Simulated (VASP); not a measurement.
# HgTe (P3_121) in VASP: further runs

HgTe is run at these levels: PBEsol+D4; tasks: single point.

Everything below comes from runs of VASP 6.6.1. Logs are shortened: lines on timing, memory, paths and dates and some standing lists are left out, and cuts for length are marked.

## 1. The cell of the first run

The structure is trigonal, space group P3_121 (No. 152). Conventional cell: a = 4.461 Å, b = 4.461 Å, c = 9.988 Å, α = 90.00°, β = 90.00°, γ = 120.00°. Within 3.4 Å of Hg (site symmetry 2) lie 4 Te at 2.61 to 3.19 Å. Te (site symmetry 2) has 4 Hg at 2.61 to 3.19 Å within 3.4 Å.

## 2. Single point, PBEsol+D4

The input, INCAR:

```
PREC = Accurate
ENCUT = 500
EDIFF = 1E-6
ISMEAR = 0
SIGMA = 0.01
LREAL = F
LASPH = T
NELM = 120
ALGO = Normal
ISIF = 2
LWAVE = F
LCHARG = F
GGA = PS
IVDW = 13
NBANDS = 36
GGA_COMPAT = F
```

The input, KPOINTS:

```
regular mesh
0
Gamma
  4 4 2
```

The input, POSCAR:

```
HgTe
1.0
    4.4612316153      0.0000000000      0.0000000000
   -2.2306158077      3.8635393612      0.0000000000
    0.0000000000      0.0000000000      9.9883749497
Hg Te
3 3
Direct
    0.3161420000      0.3161420000      0.0000000000
    0.0000000000      0.6838580000      0.6666666667
    0.6838580000      0.0000000000      0.3333333333
    0.4855710000      0.4855710000      0.5000000000
    0.0000000000      0.5144290000      0.1666666667
    0.5144290000      0.0000000000      0.8333333333
```

Potentials or basis: VASP PAW PBE potentials, release 64 (Hg, Te).

Launch:

```bash
$ cat potpaw_PBE.64/Hg/POTCAR potpaw_PBE.64/Te/POTCAR > POTCAR
$ mpirun -np 1 vasp_std > vasp.out
```

OUTCAR:

```text
PREC = Accurate
   ENCUT = 500
   EDIFF = 1E-6
   ISMEAR = 0
   LREAL = F
   LASPH = T
   NELM = 120
   ISIF = 2
   GGA = PS
   IVDW = 13

 ion  position               nearest neighbor table
   1  0.316  0.316  0.000-   6 2.61   5 2.61   6 3.19   5 3.19   5 3.54   6 3.54
   2  0.000  0.684  0.667-   6 2.61   4 2.61   6 3.19   4 3.19   4 3.54   6 3.54
   3  0.684  0.000  0.333-   5 2.61   4 2.61   5 3.19   4 3.19   5 3.54   4 3.54
   4  0.486  0.486  0.500-   3 2.61   2 2.61   3 3.19   2 3.19   2 3.54   3 3.54
   5  0.000  0.514  0.167-   3 2.61   1 2.61   3 3.19   1 3.19   1 3.54   3 3.54
   6  0.514  0.000  0.833-   2 2.61   1 2.61   2 3.19   1 3.19   2 3.54   1 3.54

  LATTYP: Found a hexagonal cell.
 ALAT       =     4.4612316153
 C/A-ratio  =     2.2389276798

  Lattice vectors:

 A1 = (   4.4612316153,   0.0000000000,   0.0000000000)
 A2 = (  -2.2306158077,   3.8635393612,   0.0000000000)
 A3 = (   0.0000000000,   0.0000000000,   9.9883749497)

Analysis of symmetry for initial positions (statically):
=====================================================================
 Subroutine PRICEL returns:
 Original cell was already a primitive cell.

 Routine SETGRP: Setting up the symmetry group for a
 hexagonal supercell.

 Subroutine GETGRP returns: Found  6 space group operations
 (whereof  2 operations were pure point group operations)
 out of a pool of 24 trial point group operations.

The static configuration has the point symmetry C_2 .
 The point group associated with its full space group is D_3 .

Analysis of symmetry for dynamics (positions and initial velocities):
=====================================================================
 Subroutine PRICEL returns:
 Original cell was already a primitive cell.

 Routine SETGRP: Setting up the symmetry group for a
 hexagonal supercell.

 Subroutine GETGRP returns: Found  6 space group operations
 (whereof  2 operations were pure point group operations)
 out of a pool of 24 trial point group operations.

The dynamic configuration has the point symmetry C_2 .
 The point group associated with its full space group is D_3 .

 Subroutine INISYM returns: Found  6 space group operations
 (whereof  2 operations are pure point group operations),
 and found     1 'primitive' translations

----------------------------------------------------------------------------------------

                                     Primitive cell

  volume of cell :     172.1611

  direct lattice vectors                    reciprocal lattice vectors
     4.461231615  0.000000000  0.000000000     0.224153347  0.129415014  0.000000000
    -2.230615808  3.863539361  0.000000000     0.000000000  0.258830028  0.000000000
     0.000000000  0.000000000  9.988374950     0.000000000  0.000000000  0.100116386

  length of vectors
     4.461231615  4.461231139  9.988374950     0.258830000  0.258830028  0.100116386

  position of ions in fractional coordinates (direct lattice)
     0.316142000  0.316142000  0.000000000
     0.000000000  0.683858000  0.666666667
     0.683858000  0.000000000  0.333333333
     0.485571000  0.485571000  0.500000000
     0.000000000  0.514429000  0.166666667
     0.514429000  0.000000000  0.833333333

  ion indices of the primitive-cell ions
   primitive index   ion index
                 1           1
                 2           2
                 3           3
                 4           4
                 5           5
                 6           6

----------------------------------------------------------------------------------------

 KPOINTS: regular mesh

Automatic generation of k-mesh.
 Grid dimensions read from file:
 generate k-points for:    4    4    2

 Generating k-lattice:

  Cartesian coordinates                     Fractional coordinates (reciprocal lattice)
     0.056038337  0.032353753  0.000000000     0.250000000  0.000000000  0.000000000
     0.000000000  0.064707507  0.000000000     0.000000000  0.250000000  0.000000000
     0.000000000  0.000000000  0.050058193     0.000000000  0.000000000  0.500000000

  Length of vectors
     0.064707500  0.064707507  0.050058193

  Shift w.r.t. Gamma in fractional coordinates (k-lattice)
     0.000000000  0.000000000  0.000000000

 Subroutine IBZKPT returns following result:
 ===========================================

 Found      8 irreducible k-points:

 Following reciprocal coordinates:
            Coordinates               Weight
  0.000000  0.000000  0.000000      1.000000
  0.250000 -0.000000  0.000000      6.000000
  0.500000 -0.000000  0.000000      3.000000
  0.250000  0.250000  0.000000      6.000000
  0.000000  0.000000  0.500000      1.000000
  0.250000 -0.000000  0.500000      6.000000
  0.500000 -0.000000  0.500000      3.000000
  0.250000  0.250000  0.500000      6.000000
   k-points           NKPTS =      8   k-points in BZ     NKDIM =      8   number of bands    NBANDS=     36
   number of dos      NEDOS =    301   number of ions     NIONS =      6
   total plane-waves  NPLWV = 103680
   dimension x,y,z NGX =    36 NGY =   36 NGZ =   80
   dimension x,y,z NGXF=    72 NGYF=   72 NGZF=  160
   ions per type =               3   3
   NGX,Y,Z   is equivalent  to a cutoff of  13.42, 13.42, 13.32 a.u.
   NGXF,Y,Z  is equivalent  to a cutoff of  26.83, 26.83, 26.63 a.u.
 SYSTEM =  unknown system
   PREC   = accura    normal or accurate (medium, high low for compatibility)
   ISTART =      0    job   : 0-new  1-cont  2-samecut
   ICHARG =      2    charge: 1-file 2-atom 10-const
   ISPIN  =      1    spin polarized calculation?
   LNONCOLLINEAR =      F non collinear calculations
   LSORBIT =      F    spin-orbit coupling
   LASPH  =      T    aspherical Exc in radial PAW
   ENCUT  =  500.0 eV  36.75 Ry    6.06 a.u.   8.13  8.13 18.21*2*pi/ulx,y,z
   NELM   =    120;   NELMIN=  2; NELMDL= -5     # of ELM steps
   EDIFF  = 0.1E-05   stopping-criterion for ELM
   LREAL  =      F    real-space projection
   EDIFFG = 0.1E-04   stopping-criterion for IOM
   NSW    =      0    number of steps for IOM
   IBRION =     -1    ionic relax: 0-MD 1-quasi-New 2-CG
   NFREE  =      0    steps in history (QN), initial steepest desc. (CG)
   ISIF   =      2    stress and relaxation
   ISYM   =      2    0-nonsym 1-usesym 2-fastsym
   POTIM  = 0.5000    time-step for ionic-motion
   TEBEG  =    0.0;   TEEND  =   0.0 temperature during run
   PSTRESS=    0.0 pullay stress
   NELECT =      54.0000    total number of electrons
   NUPDOWN=      -1.0000    fix difference up-down
   EMIN   =  10.00;   EMAX   =-10.00  energy-range for DOS
   EFERMI =   0.00;   METHOD = LEGACY
   ISMEAR =     0;   SIGMA  =   0.01  broadening in eV -4-tet -1-fermi 0-gaus
   EFERMI_NEDOS =   21; number of points for ismear=-14 and -15
   IALGO  =     38    algorithm
   IMIX   =      4    mixing-type and parameters
     AMIX     =   0.40;   BMIX     =  1.00
     AMIX_MAG =   1.60;   BMIX_MAG =  1.00
  volume/ion in A,a.u.               =      28.69       193.63
  Fermi-wavevector in a.u.,A,eV,Ry     =   1.112315  2.101970 16.833734  1.237245
  Thomas-Fermi vector in A             =   2.248888
   LORBIT       =      0    0 simple, 1 ext, 2 COOP (PROOUT), +10 PAW based schemes
   GGA     = PS    functional components
   LHFCALC =     F    Hartree Fock is set to
   AEXX    =    0.0000 exact exchange contribution
   IVDW    =    13    specifies the selected vdW correction
   LEPSILON=     F    determine dielectric tensor
   LRPA    =     F    only Hartree local field effects (RPA)
 non-spin polarized calculation
 Gauss-broadening in eV      SIGMA  =   0.01
  energy-cutoff  :      500.00
  volume of cell :      172.16
 maximum number of plane-waves:      4394
 NGX is ok and might be reduce to    36
   NGX = 17   NGY = 17   NGZ = 37

 number of electron      53.9999997 magnetization

 Free energy of the ion-electron system (eV)
  ---------------------------------------------------
  ext. energy  EPLUGINS =         0.00000000
  ---------------------------------------------------
  free energy    TOTEN  =       -12.48223907 eV

  energy without entropy =      -12.48223907  energy(sigma->0) =      -12.48223907

 E-fermi :   4.5702     XC(G=0):  -9.8837

 val. band max:        4.4738460067   @ k =   0.0000   0.0000   0.5000
 cond. band min:       4.9971558866   @ k =   0.5000  -0.0000   0.0000
 fundamental gap:      0.5233098799
 Fermi energy:         4.5702057829

 k-point     1 :       0.0000    0.0000    0.0000
  band No.  band energies     occupation
      1      -8.3670      2.00000
      2      -7.2704      2.00000
      3      -7.2704      2.00000
      4      -3.4644      2.00000
      5      -3.4644      2.00000
      6      -3.1800      2.00000
[... 28 lines left out ...]
     35       8.8317      0.00000
     36       9.6209      0.00000

 k-point     2 :       0.2500   -0.0000    0.0000
  band No.  band energies     occupation
      1      -8.0234      2.00000
      2      -7.2250      2.00000
      3      -7.1110      2.00000
      4      -3.5401      2.00000
      5      -3.4954      2.00000
      6      -3.1557      2.00000
[... 28 lines left out ...]
     35       9.5996      0.00000
     36      10.1285      0.00000

 k-point     3 :       0.5000   -0.0000    0.0000
  band No.  band energies     occupation
      1      -7.5522      2.00000
      2      -7.2446      2.00000
      3      -6.9459      2.00000
      4      -3.4791      2.00000
      5      -3.4132      2.00000
      6      -3.1749      2.00000
[... 28 lines left out ...]
     35      10.6041      0.00000
     36      10.8783      0.00000

 k-point     4 :       0.2500    0.2500    0.0000
  band No.  band energies     occupation
      1      -7.5758      2.00000
      2      -7.1497      2.00000
      3      -7.0323      2.00000
      4      -3.5195      2.00000
      5      -3.4650      2.00000
      6      -3.0372      2.00000
[... 28 lines left out ...]
     35      10.2760      0.00000
     36      10.3069      0.00000

 k-point     5 :       0.0000    0.0000    0.5000
  band No.  band energies     occupation
      1      -8.0656      2.00000
      2      -8.0656      2.00000
      3      -6.6470      2.00000
      4      -3.9909      2.00000
      5      -3.2632      2.00000
      6      -3.2632      2.00000
[... 28 lines left out ...]
     35       9.0574      0.00000
     36       9.4664      0.00000

 k-point     6 :       0.2500   -0.0000    0.5000
  band No.  band energies     occupation
      1      -7.8093      2.00000
      2      -7.7458      2.00000
      3      -6.7552      2.00000
      4      -3.8981      2.00000
      5      -3.1980      2.00000
      6      -3.0842      2.00000
[... 28 lines left out ...]
     35       9.6195      0.00000
     36      10.0479      0.00000

 k-point     7 :       0.5000   -0.0000    0.5000
  band No.  band energies     occupation
      1      -7.5181      2.00000
      2      -7.3241      2.00000
      3      -6.8900      2.00000
      4      -3.8339      2.00000
      5      -3.1805      2.00000
      6      -3.1045      2.00000
[... 28 lines left out ...]
     35      10.2850      0.00000
     36      11.5122      0.00000

 k-point     8 :       0.2500    0.2500    0.5000
  band No.  band energies     occupation
      1      -7.4701      2.00000
      2      -7.3917      2.00000
      3      -6.8823      2.00000
      4      -3.8353      2.00000
      5      -3.0695      2.00000
      6      -3.0623      2.00000
[... 28 lines left out ...]
     35      10.0353      0.00000
     36      10.2888      0.00000

------------------------ aborting loop because EDIFF is reached ----------------------------------------

  DFT-D4 for vdW energy calculation

  Edisp (eV):   -1.58980

  FORCE on cell =-STRESS in cart. coord.  units (eV):
  Direction    XX          YY          ZZ          XY          YZ          ZX
  --------------------------------------------------------------------------------------
  -------------------------------------------------------------------------------------
  Total       4.25702     4.25702     5.01322    -0.00000     0.00000    -0.00000
  in kB      39.61694    39.61693    46.65435    -0.00000     0.00000    -0.00000
  external pressure =       41.96 kB  Pullay stress =        0.00 kB

 VOLUME and BASIS-vectors are now :
 -----------------------------------------------------------------------------
  energy-cutoff  :      500.00
  volume of cell :      172.16
      direct lattice vectors                 reciprocal lattice vectors
     4.461231615  0.000000000  0.000000000     0.224153347  0.129415014  0.000000000
    -2.230615808  3.863539361  0.000000000     0.000000000  0.258830028  0.000000000
     0.000000000  0.000000000  9.988374950     0.000000000  0.000000000  0.100116386

 POSITION                                       TOTAL-FORCE (eV/Angst)
 -----------------------------------------------------------------------------------
      0.70519      1.22143      0.00000         0.072905      0.126274      0.000000
     -1.52542      2.64211      6.65892         0.072905     -0.126274     -0.000000
      3.05085      0.00000      3.32946        -0.145809     -0.000000      0.000000
      1.08312      1.87602      4.99419        -0.523553     -0.906821     -0.000000
     -1.14749      1.98752      1.66473        -0.523553      0.906821      0.000000
      2.29499      0.00000      8.32365         1.047107     -0.000000      0.000000
 -----------------------------------------------------------------------------------
    total drift:                               -0.000005     -0.000005      0.000000

  FREE ENERGIE OF THE ION-ELECTRON SYSTEM (eV)
  ---------------------------------------------------
  free  energy   TOTEN  =       -14.0720361876 eV

  energy  without entropy=      -14.0720361876  energy(sigma->0) =      -14.07203619
```

Run time: 55 s. Hardware: 1 thread of Intel Xeon (Emerald Rapids), shared host; peak memory 0.31 GiB.

Results:

- Free energy: -14.0720 eV
- Pressure: 4.2 GPa
- Largest force: 1.047 eV/Å
- Band gap on the k mesh: 0.52 eV (least direct gap 1.02 eV)
- Dispersion energy per atom: -0.265 eV

Forces in eV/Å, atoms in the order of the input:
```
Hg   0.073  0.126  0.000
Hg   0.073 -0.126  0.000
Hg  -0.146  0.000  0.000
Te  -0.524 -0.907  0.000
Te  -0.524  0.907  0.000
Te   1.047  0.000  0.000
```

Caveat: the cell stands under pressure; the PAW data sets were made with another functional, which shifts forces and pressure a little; spin-orbit coupling is left out, which moves the levels of the heavy elements. A k mesh can miss the band edges.

## 3. Single point, PBEsol+D4

This run uses another cell than the first one, of 33.91 Å³/atom.

The input, INCAR:

```
PREC     = Accurate       # precision mode
ENCUT    = 500            # plane-wave cutoff, eV
EDIFF    = 1E-6           # SCF threshold, eV
ISMEAR   = 0              # smearing method
SIGMA    = 0.01           # smearing width, eV
LREAL    = False          # projectors in reciprocal space
LASPH    = True           # aspherical terms in the spheres
NELM     = 120            # most SCF steps
ALGO     = Normal         # electronic algorithm
ISIF     = 2              # what is computed and relaxed
LWAVE    = False          # write WAVECAR
LCHARG   = False          # write CHGCAR
GGA      = PS             # functional
IVDW     = 13             # dispersion correction
NBANDS   = 36             # bands
GGA_COMPAT= False
```

The input, KPOINTS:

```
Automatic mesh
0
Gamma
  4 4 2
```

Changes to POSCAR since step 2:

```diff
@@ -2,5 +2,5 @@
 1.0
-    4.4612316153      0.0000000000      0.0000000000
-   -2.2306158077      3.8635393612      0.0000000000
-    0.0000000000      0.0000000000      9.9883749497
+    4.7167007886      0.0000000000      0.0000000000
+   -2.3583503943      4.0847821237      0.0000000000
+    0.0000000000      0.0000000000     10.5603519531
 Hg Te
```

Potentials or basis: VASP PAW PBE potentials, release 64 (Hg, Te).

Launch:

```bash
$ cat potpaw_PBE.64/Hg/POTCAR potpaw_PBE.64/Te/POTCAR > POTCAR
$ mpirun -np 1 vasp_std > vasp.out
```

Wall time 37 s (1 thread of Intel Xeon 8481C, shared host); peak memory 0.32 GiB.

Results (log left out):

| Item | Value |
| --- | --- |
| Free energy | -13.9798 eV |
| Pressure | -3.8 GPa |
| Largest force | 0.228 eV/Å |
| Band gap on the k mesh | 0.53 eV (least direct gap 0.70 eV) |
| Dispersion energy per atom | -0.226 eV |

Forces in eV/Å, atoms in the order of the input:
```
Hg  -0.003 -0.006  0.000
Hg  -0.003  0.006  0.000
Hg   0.007  0.000  0.000
Te   0.114  0.197  0.000
Te   0.114 -0.197  0.000
Te  -0.228  0.000  0.000
```

Stress tensor (GPa, compression positive):
```
-3.58  0.00  0.00
 0.00 -3.58  0.00
 0.00  0.00 -4.37
```

Levels at points of the mesh, in eV from the valence-band top:
```tsv
k point	band 25	band 26	band 27	band 28	band 29	band 30
(0.00, 0.00, 0.00)	-0.17	-0.17	-0.17	0.53	2.06	2.06
(0.50, 0.00, 0.00)	-1.27	-1.00	-0.83	0.72	1.50	1.70
(0.00, 0.00, 0.50)	-0.27	-0.27	0.00	1.32	1.32	2.12
(0.50, 0.00, 0.50)	-1.84	-1.00	-0.74	0.93	1.52	2.37
```

Caveat: the cell stands under tension; the PAW data sets were made with another functional, which shifts forces and pressure a little; spin-orbit coupling is left out, which moves the levels of the heavy elements.

## 4. Single point, PBEsol+D4

This run uses another cell than the first one, of 36.52 Å³/atom.

The input, INCAR:

```
PREC = Accurate
ENCUT = 500
EDIFF = 1E-6
ISMEAR = 0
SIGMA = 0.01
LREAL = False
LASPH = True
NELM = 120
ALGO = Normal
ISIF = 2
LWAVE = False
LCHARG = False
GGA = PS
IVDW = 13
NBANDS = 36
GGA_COMPAT = False
```

KPOINTS is that of step 3.

Changes to POSCAR since step 3:

```diff
@@ -2,5 +2,5 @@
 1.0
-    4.7167007886      0.0000000000      0.0000000000
-   -2.3583503943      4.0847821237      0.0000000000
-    0.0000000000      0.0000000000     10.5603519531
+    4.8346668713      0.0000000000      0.0000000000
+   -2.4173334357      4.1869437336      0.0000000000
+    0.0000000000      0.0000000000     10.8244694810
 Hg Te
```

Launch:

```bash
$ cat potpaw_PBE.64/Hg/POTCAR potpaw_PBE.64/Te/POTCAR > POTCAR
$ mpirun -np 1 vasp_std > vasp.out
```

It took 63 s on 1 thread of Intel Xeon 8481C, shared host; peak memory 0.32 GiB.

It converged, with:

```
Free energy                : -13.5173 eV
Pressure                   : -5.5 GPa
Largest force              : 0.603 eV/Å
Band gap on the k mesh     : 0.44 eV (least direct gap 0.58 eV)
Dispersion energy per atom : -0.211 eV
```

Forces on the atoms (eV/Å):
```
Hg  -0.022 -0.038  0.000
Hg  -0.022  0.038  0.000
Hg   0.044  0.000  0.000
Te   0.301  0.522  0.000
Te   0.301 -0.522  0.000
Te  -0.603  0.000  0.000
```

Stress tensor (GPa, compression positive):
```
-5.17  0.00  0.00
 0.00 -5.17  0.00
 0.00  0.00 -6.31
```

Levels at points of the mesh, in eV from the valence-band top:
| k point | band 23 | band 24 | band 25 | band 26 | band 27 | band 28 | band 29 | band 30 | band 31 | band 32 |
| --- | --- | --- | --- | --- | --- | --- | --- | --- | --- | --- |
| (0.00, 0.00, 0.00) | -1.06 | -1.06 | -0.16 | -0.16 | -0.14 | 0.44 | 1.92 | 1.92 | 3.06 | 3.06 |
| (0.50, 0.00, 0.00) | -1.98 | -1.69 | -1.14 | -0.89 | -0.73 | 0.76 | 1.45 | 1.58 | 2.68 | 4.19 |
| (0.00, 0.00, 0.50) | -1.11 | -1.11 | -0.26 | -0.26 | 0.00 | 1.16 | 1.16 | 2.28 | 2.31 | 4.15 |
| (0.50, 0.00, 0.50) | -1.95 | -1.74 | -1.66 | -0.87 | -0.64 | 0.85 | 1.44 | 2.28 | 2.50 | 3.75 |

Caveat: the cell stands under tension; the PAW data sets were made with another functional, which shifts forces and pressure a little; spin-orbit coupling is left out, which moves the levels of the heavy elements. A k mesh can miss the band edges.

## 5. The runs side by side

```csv
cell,gap on the mesh (eV),pressure (GPa),largest force (eV/Å)
"a = 4.461, b = 4.461, c = 9.988 Å, angles 90.0, 90.0, 120.0°, 6 atoms",0.52,4.2,1.05
"a = 4.717, b = 4.717, c = 10.560 Å, angles 90.0, 90.0, 120.0°, 6 atoms",0.53,-3.8,0.23
"a = 4.835, b = 4.835, c = 10.824 Å, angles 90.0, 90.0, 120.0°, 6 atoms",0.44,-5.5,0.60
```

Alike in all rows: task single point; level PBEsol+D4; potentials or basis VASP PAW PBE potentials, release 64 (Hg, Te); no spin polarisation; k mesh 4 × 4 × 2; cutoff (eV) 500; smearing gaussian 0.01 eV.

Caveats: the PAW data sets were made with another functional, which shifts forces and pressure a little; spin-orbit coupling is left out, which moves the levels of the heavy elements; the cell stands under tension (at least some runs); the cell stands under pressure (at least some runs).

Absolute energies hang on the potentials; compare differences alone.
